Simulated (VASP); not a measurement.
Runs of VASP 6.6.1 on In2SbAs. The structure is trigonal, space group P3m1 (No. 156). The conventional cell has a = 4.470 Å, b = 4.470 Å, c = 7.360 Å, α = 90.00°, β = 90.00°, γ = 120.00°. As (site symmetry 3m) has 4 In at 2.65 to 2.71 Å within 3.5 Å. Within 3.7 Å of Sb (site symmetry 3m) lie 4 In at 2.79 to 2.84 Å. In (site symmetry 3m) has 1 As at 2.65 Å and 3 Sb at 2.79 Å within 3.5 Å. Within 3.6 Å of In (site symmetry 3m) lie 3 As at 2.71 Å and 1 Sb at 2.84 Å. 

| level | k mesh | cutoff (eV) | smearing | gap on the mesh (eV) | pressure (GPa) | largest force (eV/Å) |
| --- | --- | --- | --- | --- | --- | --- |
| PBE | 6 × 6 × 2 | 500 | gaussian 0.01 eV | none | 1.7 | 0.07 |
| PBE | 6 × 6 × 2, shifted | 500 | fermi-dirac 0.02 eV | 0.71 | 1.6 | 0.05 |
| r2SCAN | 6 × 6 × 2 | 550 | fermi-dirac 0.02 eV | none | (a) | 0.04 |
| PBE | 6 × 6 × 2 | 500 | fermi-dirac 0.02 eV | none | 1.7 | 0.07 |
| PBEsol | 6 × 6 × 2 | 500 | fermi-dirac 0.02 eV | none | -0.7 | 0.04 |

Alike in all rows: task single point; potentials or basis VASP PAW PBE potentials, release 64 (As, Sb, In_d); no spin polarisation; cell as given.

Q: Estimate the missing entries.

A: (a) 0.0.

Caveats: some runs use coarse meshes; semilocal functionals underestimate gaps, and a narrow one can read as zero; spin-orbit coupling is left out, which moves the levels of the heavy elements; the PAW data sets were made with another functional, which shifts forces and pressure a little (at least some runs); a shifted mesh leaves out Γ, where band edges can lie (at least some runs).

A k mesh can miss the band edges, and the runs leave out spin-orbit coupling on As, In, Sb.

A gap of «none» marks levels without a gap at the run's occupations.

Wall time of the runs with 4 atoms in the input: PBE single point (3 runs), 48 s to 7.4 min each; PBEsol single point, 67 s; r2SCAN single point, 3.2 min. They ran on one MPI rank of Intel Xeon (Emerald Rapids) or Intel Xeon 8481C. Launch command: `mpirun -np 1 vasp_std > vasp.out`. Each time covers all that its run computed. The hosts were shared with other jobs, which can slow a run.
